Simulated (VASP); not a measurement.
# Ga34SiN36 (a cell with a defect) in VASP: notebook

The runs below take Ga34SiN36 (a cell with a defect) through single point, with PBE.

Program: VASP 6.6.1. These are calculated values, not measurements. Logs are shortened: lines on timing, memory, paths and dates and some standing lists are left out, and cuts for length are marked.

## (1) The cell of the first run

The cell holds a defect, 71 atoms: a = 9.656 Å, b = 9.656 Å, c = 10.487 Å, α = 90.00°, β = 90.00°, γ = 120.00°.

## (2) Single point, PBE

Contents of INCAR:

```
SYSTEM = Ga34SiN36
PREC = Accurate ; ENCUT = 520
EDIFF = 1E-6 ; ISMEAR = 0
SIGMA = 0.01 ; LREAL = Auto
LASPH = .True. ; NELM = 120
ALGO = Normal ; ISIF = 2
LWAVE = .False. ; LCHARG = .False.
GGA = PE ; NBANDS = 354
NELECT = 628.0 ; GGA_COMPAT = .False.
ISYM = -1
```

Contents of KPOINTS:

```
explicit points
1
Reciprocal
  0.25000000   0.25000000   0.25000000 1
```

Contents of POSCAR:

```
Ga34SiN36
1.0
    9.6558640382      0.0000000010      0.0000000000
   -4.8279320182      8.3622235510      0.0000000000
    0.0000000000      0.0000000000     10.4870679900
Ga N Si
34 36 1
Direct
    0.2255051292      0.1133796811      0.2512835081
    0.1167871865      0.2292380430      0.4947802131
    0.2241098852      0.1132213423      0.7478790622
    0.1123545667      0.2249296006      0.9993611707
    0.1167315297      0.5544685336      0.4947720054
    0.2298087634      0.4479356955      0.7456714773
    0.1121371026      0.5545434861      0.9993601924
    0.2252250049      0.7780943719      0.2513172772
    0.1115267648      0.8894065121      0.4995467041
    0.2239695429      0.7768918392      0.7478573641
    0.1110797324      0.8891270711      0.9993142363
    0.5550387856      0.1102704867      0.2536707237
    0.4487878058      0.2301730737      0.4991291780
    0.5562865533      0.1110290975      0.7484982456
    0.4457128435      0.2231566263      1.0002552071
    0.5522306034      0.4430165229      0.2573661913
    0.5542330255      0.4477464537      0.7471633643
    0.4418717619      0.5543794451      0.9970821274
    0.5522034752      0.7748547234      0.2573320506
    0.4484540932      0.8857360119      0.4991303777
    0.5540374875      0.7722228112      0.7472103822
    0.4455794124      0.8895208347      1.0002785699
    0.8886686625      0.1110047244      0.2540488951
    0.7782969842      0.2222976679      0.4980779520
    0.8913900431      0.1115894044      0.7475109576
    0.7782694968      0.2225038290      0.9999379346
    0.8886746700      0.4431664547      0.2540507593
    0.7712682634      0.5534538279      0.4987216723
    0.8913896553      0.4454653165      0.7474711075
    0.7777162815      0.5555926318      1.0004677093
    0.8885574587      0.7770476423      0.2520472248
    0.7711904224      0.8843144387      0.4988506614
    0.8888436206      0.7773002170      0.7486653472
    0.7776348450      0.8889372841      1.0004457190
    0.2234546113      0.1113579296      0.4380898585
    0.1198542791      0.2379609271      0.1902481599
    0.2219998590      0.1118552058      0.9383814137
    0.1133336269      0.2241880960      0.6851461287
    0.1984504656      0.4327363863      0.4133031885
    0.1191573356      0.5479803014      0.1902442090
    0.2191869478      0.4432495667      0.9374554486
    0.1132708532      0.5551244025      0.6850451062
    0.2229638880      0.7789236628      0.4381440822
    0.1116829004      0.8888982218      0.1882597434
    0.2219081641      0.7771985167      0.9383206426
    0.1125748104      0.8893440581      0.6887788062
    0.5544705648      0.1106883189      0.4405035259
    0.4444428833      0.2209642325      0.1871423505
    0.5564021143      0.1116555640      0.9379211906
    0.4459365207      0.2224730085      0.6893542460
    0.5624110574      0.4387637163      0.4349143343
    0.4233890141      0.5442290761      0.1908116143
    0.5566674491      0.4441706087      0.9415045242
    0.4461226951      0.5558792014      0.7026033977
    0.5629463297      0.7922915911      0.4345141267
    0.4441991378      0.8891172876      0.1871920319
    0.5565559515      0.7794618849      0.9416262106
    0.4457813402      0.8892654257      0.6893819727
    0.8910701136      0.1108062598      0.4400304738
    0.7782145261      0.2218172530      0.1886054059
    0.8903354341      0.1118403546      0.9383498607
    0.7792612526      0.2224507066      0.6882816582
    0.8910739663      0.4468011020      0.4401919726
    0.7789920095      0.5559257169      0.1879053516
    0.8901979520      0.4451593130      0.9383565006
    0.7795128733      0.5555198404      0.6892236238
    0.8902752178      0.7783893803      0.4392110636
    0.7789129228      0.8886037985      0.1879517472
    0.8893905614      0.7780884139      0.9380032176
    0.7793257441      0.8895712294      0.6894006207
    0.2196606867      0.4431210894      0.2519989986
```

Potentials or basis: VASP PAW PBE potentials, release 64 (Ga_d, N, Si).

On the command line:

```console
> cat potpaw_PBE.64/Ga_d/POTCAR potpaw_PBE.64/N/POTCAR potpaw_PBE.64/Si/POTCAR > POTCAR
> mpirun -np 1 vasp_std > vasp.out
```

OUTCAR:

```text
SYSTEM = Ga34SiN36
   PREC = Accurate
   ENCUT = 520
   EDIFF = 1E-6
   ISMEAR = 0
   LREAL = Auto
   LASPH = .True.
   NELM = 120
   ISIF = 2
   GGA = PE
   NELECT = 628.0
   ISYM = -1

 ion  position               nearest neighbor table
   1  0.226  0.113  0.251-  48 1.95  35 1.96  44 1.99  36 2.03
   2  0.117  0.229  0.495-  39 1.91  35 1.97  59 1.97  38 2.00
   3  0.224  0.113  0.748-  50 1.95  38 1.97  46 1.97  37 2.00
   4  0.112  0.225  0.999-  41 1.94  61 1.96  37 1.97  36 2.00
   5  0.117  0.554  0.495-  39 1.91  43 1.97  63 1.97  42 2.00
   6  0.230  0.448  0.746-  54 1.86  38 1.98  42 1.98  41 2.01
[... 30 lines left out ...]
  37  0.222  0.112  0.938-  11 1.97   4 1.97  15 1.98   3 2.00
  38  0.113  0.224  0.685-   3 1.97  25 1.97   6 1.98   2 2.00
  39  0.198  0.433  0.413-  71 1.70   5 1.91   2 1.91
  40  0.119  0.548  0.190-  71 1.84   7 2.01   8 2.03  27 2.04
  41  0.219  0.443  0.937-   4 1.94   7 1.94  18 1.96   6 2.01
  42  0.113  0.555  0.685-  29 1.97  10 1.97   6 1.98   5 2.00
  43  0.223  0.779  0.438-   8 1.96   9 1.96   5 1.97  20 1.99
  44  0.112  0.889  0.188-  11 1.98  31 1.98   8 1.99   1 1.99
  45  0.222  0.777  0.938-   7 1.97  11 1.97  22 1.98  10 2.00
  46  0.113  0.889  0.689-  10 1.97   3 1.97  33 1.97   9 1.98
  47  0.554  0.111  0.441-  12 1.96  24 1.97  20 1.98  13 1.98
  48  0.444  0.221  0.187-   1 1.95  15 1.96  12 1.98  16 2.00
  49  0.556  0.112  0.938-  26 1.97  22 1.97  15 1.97  14 1.99
  50  0.446  0.222  0.689-   3 1.95  14 1.96  17 1.98  13 2.00
  51  0.562  0.439  0.435-  16 1.87  13 1.87  28 1.87
  52  0.423  0.544  0.191-  71 1.82  18 2.04  16 2.05  19 2.05
  53  0.557  0.444  0.942-  15 1.95  30 1.95  18 1.97  17 2.04
  54  0.446  0.556  0.703-   6 1.86  17 1.87  21 1.87
  55  0.563  0.792  0.435-  19 1.86  20 1.87  32 1.87
  56  0.444  0.889  0.187-   8 1.95  22 1.96  12 1.98  19 2.00
  57  0.557  0.779  0.942-  22 1.95  34 1.95  18 1.97  21 2.04
  58  0.446  0.889  0.689-  10 1.95  14 1.96  21 1.98  20 2.00
  59  0.891  0.111  0.440-  23 1.95  24 1.97   2 1.97  32 1.99
  60  0.778  0.222  0.189-  23 1.97  27 1.97  26 1.98  12 1.99
  61  0.890  0.112  0.938-   4 1.96  26 1.97  34 1.97  25 2.00
[... 8 lines left out ...]
  70  0.779  0.890  0.689-  25 1.95  33 1.96  21 1.98  32 2.00
  71  0.220  0.443  0.252-  39 1.70  52 1.82  36 1.83  40 1.84

IMPORTANT INFORMATION: All symmetrisations will be switched off!
NOSYMM: (Re-)initialisation of all symmetry stuff for point group C_1.

----------------------------------------------------------------------------------------

                                     Primitive cell

  volume of cell :     846.7730

  direct lattice vectors                    reciprocal lattice vectors
     9.655864038  0.000000001  0.000000000     0.103564010  0.059792709  0.000000000
    -4.827932018  8.362223551  0.000000000    -0.000000000  0.119585418  0.000000000
     0.000000000  0.000000000 10.487067990     0.000000000  0.000000000  0.095355537

  length of vectors
     9.655864038  9.655864036 10.487067990     0.119585418  0.119585418  0.095355537

  position of ions in fractional coordinates (direct lattice)
     0.225505129  0.113379681  0.251283508
     0.116787186  0.229238043  0.494780213
     0.224109885  0.113221342  0.747879062
     0.112354567  0.224929601  0.999361171
     0.116731530  0.554468534  0.494772005
     0.229808763  0.447935695  0.745671477
[... 63 lines left out ...]
     0.779325744  0.889571229  0.689400621
     0.219660687  0.443121089  0.251998999

  ion indices of the primitive-cell ions
   primitive index   ion index
                 1           1
                 2           2
                 3           3
                 4           4
                 5           5
                 6           6
[... 63 lines left out ...]
                70          70
                71          71

----------------------------------------------------------------------------------------

 KPOINTS: explicit points

Read explicit list of k-points.

 Found      1 k-points:

[... 31 lines left out ...]
   PSTRESS=    0.0 pullay stress
   NELECT =     628.0000    total number of electrons
   NUPDOWN=      -1.0000    fix difference up-down
   EMIN   =  10.00;   EMAX   =-10.00  energy-range for DOS
   EFERMI =   0.00;   METHOD = LEGACY
   ISMEAR =     0;   SIGMA  =   0.01  broadening in eV -4-tet -1-fermi 0-gaus
   EFERMI_NEDOS =   21; number of points for ismear=-14 and -15
   IALGO  =     38    algorithm
   IMIX   =      4    mixing-type and parameters
     AMIX     =   0.40;   BMIX     =  1.00
     AMIX_MAG =   1.60;   BMIX_MAG =  1.00
  volume/ion in A,a.u.               =      11.93        80.48
  Fermi-wavevector in a.u.,A,eV,Ry     =   1.481855  2.800300 29.876955  2.195894
  Thomas-Fermi vector in A             =   2.595713
   LORBIT       =      0    0 simple, 1 ext, 2 COOP (PROOUT), +10 PAW based schemes
   GGA     = PE    functional components
   LHFCALC =     F    Hartree Fock is set to
   AEXX    =    0.0000 exact exchange contribution
   IVDW    =     0    specifies the selected vdW correction
   LEPSILON=     F    determine dielectric tensor
   LRPA    =     F    only Hartree local field effects (RPA)
 non-spin polarized calculation
 Gauss-broadening in eV      SIGMA  =   0.01
  energy-cutoff  :      520.00
  volume of cell :      846.77
 maximum number of plane-waves:     22813
 NGX is ok and might be reduce to    72
   NGX = 35   NGY = 35   NGZ = 39

 number of electron     627.9999862 magnetization

 Free energy of the ion-electron system (eV)
  ---------------------------------------------------
  ext. energy  EPLUGINS =         0.00000000
  ---------------------------------------------------
  free energy    TOTEN  =      -423.81225186 eV

  energy without entropy =     -423.81225186  energy(sigma->0) =     -423.81225186

 E-fermi :   5.8389     XC(G=0): -11.4060

 val. band max:        5.7482003415   @ k =   0.2500   0.2500   0.2500
 cond. band min:       7.9783447422   @ k =   0.2500   0.2500   0.2500
 fundamental gap:      2.2301444007
 Fermi energy:         5.8389127784

 k-point     1 :       0.2500    0.2500    0.2500
  band No.  band energies     occupation
      1     -11.0066      2.00000
      2     -10.6998      2.00000
      3     -10.6037      2.00000
      4     -10.5226      2.00000
      5     -10.4238      2.00000
      6     -10.3704      2.00000
[... 318 lines left out ...]
    325       9.6769      0.00000
    326       9.7599      0.00000
 [bands above 326 left out]

------------------------ aborting loop because EDIFF is reached ----------------------------------------

  FORCE on cell =-STRESS in cart. coord.  units (eV):
  Direction    XX          YY          ZZ          XY          YZ          ZX
  --------------------------------------------------------------------------------------
  -------------------------------------------------------------------------------------
  Total       15.7042882     11.3941848     18.3068963     -3.7781377      0.5724505      1.0190159
  in kB       29.7140493     21.5589121     34.6384384     -7.1486061      1.0831323      1.9280778
  external PRESSURE =      28.6371333 kB  Pullay stress =       0.0000000 kB

 VOLUME and BASIS-vectors are now :
 -----------------------------------------------------------------------------
  energy-cutoff  :      520.00
  volume of cell :      846.77
      direct lattice vectors                 reciprocal lattice vectors
     9.655864038  0.000000001  0.000000000     0.103564010  0.059792709  0.000000000
    -4.827932018  8.362223551  0.000000000    -0.000000000  0.119585418  0.000000000
     0.000000000  0.000000000 10.487067990     0.000000000  0.000000000  0.095355537

 POSITION                                       TOTAL-FORCE (eV/Angst)
 -----------------------------------------------------------------------------------
      1.63006      0.94811      2.63523         0.007770      0.000420      0.012057
      0.02094      1.91694      5.18879         0.000043      0.014800     -0.007464
      1.61735      0.94678      7.84306         0.001100      0.002501     -0.005856
     -0.00106      1.88091     10.48037        -0.000857      0.004906      0.000080
     -1.54979      4.63659      5.18871         0.012167     -0.008303     -0.005922
      0.05640      3.74574      7.81991         0.020787      0.012864     -0.015584
[... 63 lines left out ...]
      3.23027      7.43879      7.22979         0.004412      0.005808      0.003553
     -0.01834      3.70548      2.64273         0.001506     -0.003610     -0.008288
 -----------------------------------------------------------------------------------
    total drift:                               -0.000536     -0.005396     -0.020488

  FREE ENERGIE OF THE ION-ELECTRON SYSTEM (eV)
  ---------------------------------------------------
  free  energy   TOTEN  =      -423.8122518643 eV

  energy  without entropy=     -423.8122518643  energy(sigma->0) =     -423.81225186
```

Run time: 16 min. Hardware: 1 thread of Intel Xeon Platinum 8559C (Emerald Rapids), shared host; peak memory 0.93 GiB.

Results:

| Quantity | Value |
| --- | --- |
| Free energy | -423.8123 eV |
| Largest force | 0.038 eV/Å |

Forces on the atoms (eV/Å):
```
Ga   0.008  0.000  0.012
Ga   0.000  0.015 -0.007
Ga   0.001  0.003 -0.006
Ga  -0.001  0.005  0.000
Ga   0.012 -0.008 -0.006
Ga   0.021  0.013 -0.016
Ga   0.004 -0.003 -0.003
Ga   0.003  0.008  0.011
Ga  -0.001  0.000 -0.005
Ga   0.003  0.001 -0.006
Ga  -0.002  0.000  0.002
Ga   0.001 -0.005  0.006
Ga  -0.002  0.020 -0.008
Ga  -0.002 -0.002 -0.003
Ga   0.003  0.007  0.000
Ga   0.005 -0.004  0.033
Ga  -0.018  0.011 -0.021
Ga  -0.002 -0.002 -0.011
Ga   0.002  0.006  0.037
Ga   0.020 -0.017 -0.008
Ga   0.001 -0.020 -0.019
Ga   0.006 -0.001  0.001
Ga  -0.005 -0.001  0.011
Ga   0.001 -0.001 -0.005
Ga  -0.002 -0.004 -0.005
Ga   0.002  0.001  0.002
Ga   0.000 -0.006  0.009
Ga  -0.022 -0.008 -0.006
Ga  -0.005  0.000 -0.004
Ga  -0.004 -0.005 -0.003
Ga  -0.002 -0.004  0.006
Ga  -0.019 -0.018 -0.007
Ga  -0.003  0.000 -0.005
Ga  -0.005 -0.002 -0.004
N   -0.003 -0.004  0.001
N    0.002  0.018  0.000
N   -0.001 -0.001  0.002
N   -0.004 -0.001  0.003
N   -0.005  0.001  0.011
N    0.015 -0.009  0.003
N   -0.008 -0.003  0.005
N   -0.003 -0.002  0.002
N   -0.005  0.001  0.002
N   -0.003 -0.001 -0.006
N   -0.001  0.000  0.002
N    0.000 -0.001  0.002
N   -0.006 -0.001  0.006
N   -0.003 -0.001 -0.009
N   -0.001  0.000  0.002
N    0.003 -0.005  0.005
N    0.004 -0.002 -0.006
N   -0.020 -0.011 -0.003
N    0.009 -0.005  0.006
N    0.000 -0.001  0.012
N    0.000  0.010 -0.008
N   -0.005  0.000 -0.011
N    0.000  0.012  0.006
N   -0.003  0.005  0.004
N    0.006  0.003  0.004
N   -0.001  0.000 -0.004
N   -0.001  0.000  0.004
N    0.000  0.001  0.006
N    0.005  0.006  0.004
N    0.003  0.008 -0.011
N    0.000  0.000  0.003
N    0.006  0.000  0.004
N    0.006  0.004  0.002
N    0.008  0.000 -0.011
N    0.002  0.002  0.001
N    0.004  0.006  0.004
Si   0.002 -0.004 -0.008
```

Levels at points of the mesh, in eV from the Fermi level:
| k point | band 311 | band 312 | band 313 | band 314 | band 315 | band 316 | band 317 | band 318 |
| --- | --- | --- | --- | --- | --- | --- | --- | --- |
| (0.25, 0.25, 0.25) | -1.16 | -0.79 | -0.32 | -0.09 | 2.14 | 2.82 | 2.95 | 3.17 |

Caveat: the cell carries a net charge on a neutralising background, which shifts energy and pressure; the cell is charged against a uniform background, so pressure and absolute levels hang on convention.

[end of part 1 of 2]
